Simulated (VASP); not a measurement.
# NdBi2S3 (I4mm) in VASP: notebook, part 2 of 2

VASP 6.6.1. The steps go on from the part before.

## Step 3: Single point, PBE

Input file INCAR:

```
SYSTEM = NdBi2S3
ALGO = Normal
EDIFF = 1E-6
ENCUT = 500
GGA = PE
GGA_COMPAT = .FALSE.
ISIF = 2
ISMEAR = 0
LASPH = .TRUE.
LCHARG = .FALSE.
LMAXMIX = 6
LREAL = .FALSE.
LWAVE = .FALSE.
NBANDS = 38
NELM = 200
PREC = Accurate
SIGMA = 0.1
```

Input file KPOINTS:

```
k-points
0
G
  4 4 4
  0 0 0
```

Input file POSCAR:

```
NdBi2S3
1.0
   -2.8077672954      2.8077672954      5.7814449988
    2.8077672954     -2.8077672954      5.7814449988
    2.8077672954      2.8077672954     -5.7814449988
Nd Bi S
1 2 3
Direct
    0.1521509734      0.1521509734      0.0000000000
    0.8500645400      0.3500645400      0.5000000000
    0.3500645400      0.8500645400      0.5000000000
    0.6267781932      0.1267781932      0.5000000000
    0.1267781932      0.6267781932      0.5000000000
    0.9054388003      0.9054388003      0.0000000000
```

Potentials or basis: VASP PAW PBE potentials, release 64 (Nd_3, Bi_d, S), 4f in core.

Started as:

```sh
$ cat potpaw_PBE.64/Nd_3/POTCAR potpaw_PBE.64/Bi_d/POTCAR potpaw_PBE.64/S/POTCAR > POTCAR
$ mpirun -np 1 vasp_std > vasp.out
```

OUTCAR:

```text
SYSTEM = NdBi2S3
   EDIFF = 1E-6
   ENCUT = 500
   GGA = PE
   ISIF = 2
   ISMEAR = 0
   LASPH = .TRUE.
   LREAL = .FALSE.
   NELM = 200
   PREC = Accurate

 ion  position               nearest neighbor table
   1  0.152  0.152  0.000-   4 2.82   5 2.82   5 2.82   4 2.82   6 2.85   2 3.62   3 3.62   3 3.62
                             2 3.62
   2  0.850  0.350  0.500-   4 2.58   6 2.88   6 2.88   5 3.20   1 3.62   1 3.62
   3  0.350  0.850  0.500-   5 2.58   6 2.88   6 2.88   4 3.20   1 3.62   1 3.62
   4  0.627  0.127  0.500-   2 2.58   1 2.82   1 2.82   3 3.20
   5  0.127  0.627  0.500-   3 2.58   1 2.82   1 2.82   2 3.20
   6  0.905  0.905  0.000-   1 2.85   2 2.88   3 2.88   2 2.88   3 2.88

  LATTYP: Found a body centered tetragonal cell.
 ALAT       =     5.6155345908
 C/A-ratio  =     2.0590898000

  Lattice vectors:

 A1 = (  -2.8077672954,   2.8077672954,   5.7814449988)
 A2 = (   2.8077672954,  -2.8077672954,   5.7814449988)
 A3 = (   2.8077672954,   2.8077672954,  -5.7814449988)

Analysis of symmetry for initial positions (statically):
=====================================================================
 Subroutine PRICEL returns:
 Original cell was already a primitive cell.

 Routine SETGRP: Setting up the symmetry group for a
 body centered tetragonal supercell.

 Subroutine GETGRP returns: Found  8 space group operations
 (whereof  8 operations were pure point group operations)
 out of a pool of 16 trial point group operations.

The static configuration has the point symmetry C_4v.

Analysis of symmetry for dynamics (positions and initial velocities):
=====================================================================
 Subroutine PRICEL returns:
 Original cell was already a primitive cell.

 Routine SETGRP: Setting up the symmetry group for a
 body centered tetragonal supercell.

 Subroutine GETGRP returns: Found  8 space group operations
 (whereof  8 operations were pure point group operations)
 out of a pool of 16 trial point group operations.

The dynamic configuration has the point symmetry C_4v.
[... 118 lines left out ...]
  Thomas-Fermi vector in A             =   2.260634
   LORBIT       =      0    0 simple, 1 ext, 2 COOP (PROOUT), +10 PAW based schemes
   GGA     = PE    functional components
   LHFCALC =     F    Hartree Fock is set to
   AEXX    =    0.0000 exact exchange contribution
   IVDW    =     0    specifies the selected vdW correction
   LEPSILON=     F    determine dielectric tensor
   LRPA    =     F    only Hartree local field effects (RPA)
 non-spin polarized calculation
 Gauss-broadening in eV      SIGMA  =   0.10
  energy-cutoff  :      500.00
  volume of cell :      182.31
 maximum number of plane-waves:      4654
 NGX is ok and might be reduce to    54
   NGX = 25   NGY = 25   NGZ = 25

 number of electron      59.0000000 magnetization

 Free energy of the ion-electron system (eV)
  ---------------------------------------------------
  ext. energy  EPLUGINS =         0.00000000
  ---------------------------------------------------
  free energy    TOTEN  =       -29.56252277 eV

  energy without entropy =      -29.55384187  energy(sigma->0) =      -29.55818232

 E-fermi :   4.3019     XC(G=0):  -8.9203

 val. band max:        4.2828014560   @ k =   0.5000   0.5000   0.2500
 cond. band min:       4.3664685138   @ k =   0.2500   0.2500   0.0000
 fundamental gap:      0.0836670578
 Fermi energy:         4.3019462633

 k-point     1 :       0.0000    0.0000    0.0000
  band No.  band energies     occupation
      1     -33.7396      2.00000
      2     -19.0898      2.00000
      3     -19.0534      2.00000
      4     -19.0331      2.00000
      5     -19.0331      2.00000
      6     -18.9652      2.00000
[... 522 lines left out ...]
     37       8.2710      0.00000
     38       8.5415      0.00000

------------------------ aborting loop because EDIFF is reached ----------------------------------------

  FORCE on cell =-STRESS in cart. coord.  units (eV):
  Direction    XX          YY          ZZ          XY          YZ          ZX
  --------------------------------------------------------------------------------------
  -------------------------------------------------------------------------------------
  Total       -0.0124210     -0.0124210      0.2695912      0.0000000      0.0000000      0.0000000
  in kB       -0.1091558     -0.1091558      2.3691784      0.0000000      0.0000000      0.0000000
  external PRESSURE =       0.7169556 kB  Pullay stress =       0.0000000 kB

 VOLUME and BASIS-vectors are now :
 -----------------------------------------------------------------------------
  energy-cutoff  :      500.00
  volume of cell :      182.31
      direct lattice vectors                 reciprocal lattice vectors
    -2.807767295  2.807767295  5.781444999     0.000000000  0.178077436  0.086483569
     2.807767295 -2.807767295  5.781444999     0.178077436  0.000000000  0.086483569
     2.807767295  2.807767295 -5.781444999     0.178077436  0.178077436  0.000000000

 POSITION                                       TOTAL-FORCE (eV/Angst)
 -----------------------------------------------------------------------------------
      0.00000      0.00000      1.75930         0.000000      0.000000     -0.007585
     -0.00000      2.80777      4.04776        -0.000000      0.000000      0.002622
      2.80777     -0.00000      4.04776         0.000000     -0.000000      0.002622
      0.00000      2.80777      1.46592         0.000000      0.000000      0.015338
      2.80777      0.00000      1.46592        -0.000000     -0.000000      0.015338
      0.00000      0.00000     10.46949        -0.000000     -0.000000     -0.028334
 -----------------------------------------------------------------------------------
    total drift:                               -0.000002     -0.000002      0.001889

  FREE ENERGIE OF THE ION-ELECTRON SYSTEM (eV)
  ---------------------------------------------------
  free  energy   TOTEN  =       -29.5625227716 eV

  energy  without entropy=      -29.5538418746  energy(sigma->0) =      -29.55818232
```

stdout:

```text
POSCAR found type information on POSCAR NdBiS
 POSCAR found :  3 types and       6 ions
 scaLAPACK will be used
 LDA part: xc-table for (Slater+PW92), standard interpolation
 POSCAR, INCAR and KPOINTS ok, starting setup
 FFT: planning ... GRIDC
 FFT: planning ... GRID_SOFT
 FFT: planning ... GRID
 WAVECAR not read
 entering main loop
```

It took 2.6 min on 1 thread of Intel Xeon Platinum 8488C (Sapphire Rapids), shared host; peak memory 0.42 GiB.

Results:

* Free energy: -29.5625 eV
* Pressure: 0.1 GPa
* Largest force: 0.028 eV/Å
* Band gap on the k mesh: zero (an odd number of electrons rules out a gap without spin polarisation)

Forces in eV/Å, atoms in the order of the input:
```
Nd   0.000  0.000 -0.008
Bi   0.000  0.000  0.003
Bi   0.000  0.000  0.003
S    0.000  0.000  0.015
S    0.000  0.000  0.015
S    0.000  0.000 -0.028
```

Caveat: spin-orbit coupling is left out, which moves the levels of the heavy elements; the 4f electrons are frozen in the core, so they carry no moment and show no levels; the run has no spin polarisation. Spin polarisation is off, so any magnetic state and its effect on volume and gap are missing.

## Step 4: Single point, PBE (31.31 Å³/atom)

This run uses another cell than the first one, of 31.31 Å³/atom.

Input file INCAR:

```
SYSTEM = NdBi2S3
PREC = Accurate ; ENCUT = 500
EDIFF = 1E-6 ; ISMEAR = 0
SIGMA = 0.1 ; LREAL = .False.
LASPH = .True. ; NELM = 200
ALGO = Normal ; ISIF = 2
LWAVE = .False. ; LCHARG = .True.
GGA = PE ; LELF = .True.
LVHAR = .True. ; NBANDS = 38
GGA_COMPAT = .False. ; LMAXMIX = 6
```

Input file KPOINTS:

```
Automatic mesh
0
Gamma
  8 8 8
  0 0 0
```

Input file POSCAR:

```
NdBi2S3
1.0
   -2.8248368075      2.8248368075      5.8863273638
    2.8248368075     -2.8248368075      5.8863273638
    2.8248368075      2.8248368075     -5.8863273638
Nd Bi S
1 2 3
Direct
    0.1508803207      0.1508803207      0.0000000000
    0.8482305487      0.3482305487      0.5000000000
    0.3482305487      0.8482305487      0.5000000000
    0.6294533697      0.1294533697      0.5000000000
    0.1294533697      0.6294533697      0.5000000000
    0.9050270823      0.9050270823      0.0000000000
```

Potentials or basis: VASP PAW PBE potentials, release 64 (Nd_3, Bi_d, S), 4f in core.

Started as:

```sh
$ cat potpaw_PBE.64/Nd_3/POTCAR potpaw_PBE.64/Bi_d/POTCAR potpaw_PBE.64/S/POTCAR > POTCAR
$ mpirun -np 1 vasp_std > vasp.out
```

OUTCAR:

```text
SYSTEM = NdBi2S3
   PREC = Accurate
   ENCUT = 500
   EDIFF = 1E-6
   ISMEAR = 0
   LREAL = .False.
   LASPH = .True.
   NELM = 200
   ISIF = 2
   GGA = PE

 ion  position               nearest neighbor table
   1  0.151  0.151  0.000-   4 2.84   5 2.84   5 2.84   4 2.84   6 2.89   2 3.66   3 3.66   3 3.66
                             2 3.66
   2  0.848  0.348  0.500-   4 2.58   6 2.90   6 2.90   5 3.31   1 3.66   1 3.66
   3  0.348  0.848  0.500-   5 2.58   6 2.90   6 2.90   4 3.31   1 3.66   1 3.66
   4  0.629  0.129  0.500-   2 2.58   1 2.84   1 2.84   3 3.31
   5  0.129  0.629  0.500-   3 2.58   1 2.84   1 2.84   2 3.31
   6  0.905  0.905  0.000-   1 2.89   2 2.90   3 2.90   2 2.90   3 2.90

  LATTYP: Found a body centered tetragonal cell.
 ALAT       =     5.6496736150
 C/A-ratio  =     2.0837760780

  Lattice vectors:

 A1 = (  -2.8248368075,   2.8248368075,   5.8863273638)
 A2 = (   2.8248368075,  -2.8248368075,   5.8863273638)
 A3 = (   2.8248368075,   2.8248368075,  -5.8863273638)

Analysis of symmetry for initial positions (statically):
=====================================================================
 Subroutine PRICEL returns:
 Original cell was already a primitive cell.

[... 184 lines left out ...]

 k-point     1 :       0.0000    0.0000    0.0000
  band No.  band energies     occupation
      1     -34.0753      2.00000
      2     -19.3225      2.00000
      3     -19.2900      2.00000
      4     -19.2684      2.00000
      5     -19.2684      2.00000
      6     -19.1995      2.00000
[... 973 lines left out ...]
     37       7.3998      0.00000
     38       8.1370      0.00000

 [... further k-points ...]

------------------------ aborting loop because EDIFF is reached ----------------------------------------

  FORCE on cell =-STRESS in cart. coord.  units (eV):
  Direction    XX          YY          ZZ          XY          YZ          ZX
  --------------------------------------------------------------------------------------
  -------------------------------------------------------------------------------------
  Total       -1.1414071     -1.1414071     -1.1958599      0.0000000      0.0000000      0.0000000
  in kB       -9.7332980     -9.7332980    -10.1976416      0.0000000      0.0000000      0.0000000
  external PRESSURE =      -9.8880792 kB  Pullay stress =       0.0000000 kB

 VOLUME and BASIS-vectors are now :
 -----------------------------------------------------------------------------
  energy-cutoff  :      500.00
  volume of cell :      187.88
      direct lattice vectors                 reciprocal lattice vectors
    -2.824836808  2.824836808  5.886327364     0.000000000  0.177001375  0.084942608
     2.824836808 -2.824836808  5.886327364     0.177001375  0.000000000  0.084942608
     2.824836808  2.824836808 -5.886327364     0.177001375  0.177001375  0.000000000

 POSITION                                       TOTAL-FORCE (eV/Angst)
 -----------------------------------------------------------------------------------
      0.00000      0.00000      1.77626         0.000000      0.000000     -0.007261
     -0.00000      2.82484      4.09960        -0.000000     -0.000000     -0.008746
      2.82484     -0.00000      4.09960         0.000000      0.000000     -0.008746
      0.00000      2.82484      1.52401        -0.000000     -0.000000      0.012731
      2.82484      0.00000      1.52401        -0.000000     -0.000000      0.012731
      0.00000      0.00000     10.65457         0.000000      0.000000     -0.000709
 -----------------------------------------------------------------------------------
    total drift:                               -0.000001     -0.000001      0.000699

  FREE ENERGIE OF THE ION-ELECTRON SYSTEM (eV)
  ---------------------------------------------------
  free  energy   TOTEN  =       -29.5438078078 eV

  energy  without entropy=      -29.5312517556  energy(sigma->0) =      -29.53752978
```

Wall time 9.6 min (1 thread of Intel Xeon 6975P-C (Granite Rapids), shared host); peak memory 0.63 GiB.

What came out:

```yaml
Free_energy: -29.5438 eV
Pressure: -1.0 GPa
Largest_force: 0.013 eV/Å
Band_gap_on_the_k_mesh: zero (an odd number of electrons rules out a gap without spin polarisation)
```

Forces on the atoms (eV/Å):
```
Nd   0.000  0.000 -0.007
Bi   0.000  0.000 -0.009
Bi   0.000  0.000 -0.009
S    0.000  0.000  0.013
S    0.000  0.000  0.013
S    0.000  0.000 -0.001
```

Caveat: spin-orbit coupling is left out, which moves the levels of the heavy elements; the 4f electrons are frozen in the core, so they carry no moment and show no levels; the run has no spin polarisation. With open d or f shells a metallic result of PBE can be an artefact of self-interaction; +U or a hybrid may open a gap.

## Step 5: Summary

| cell | k mesh | smearing | gap on the mesh (eV) | pressure (GPa) | largest force (eV/Å) |
| --- | --- | --- | --- | --- | --- |
| a = 7.014 Å, angles 132.8, 132.8, 69.0°, 6 atoms, atomic positions A | 4 × 4 × 4 | gaussian 0.2 eV | none | 0.1 | 0.03 |
| a = 7.014 Å, angles 132.8, 132.8, 69.0°, 6 atoms, atomic positions A | 4 × 4 × 4 | gaussian 0.1 eV | none | 0.1 | 0.03 |
| a = 7.114 Å, angles 133.2, 133.2, 68.3°, 6 atoms, atomic positions B | 8 × 8 × 8 | gaussian 0.1 eV | none | -1.0 | 0.01 |

Alike in all rows: task single point; level PBE; potentials or basis VASP PAW PBE potentials, release 64 (Nd_3, Bi_d, S), 4f in core; no spin polarisation; cutoff (eV) 500.

Caveats: spin-orbit coupling is left out, which moves the levels of the heavy elements; the 4f electrons are frozen in the core, so they carry no moment and show no levels; the run has no spin polarisation.

Absolute energies hang on the potentials; compare differences alone.
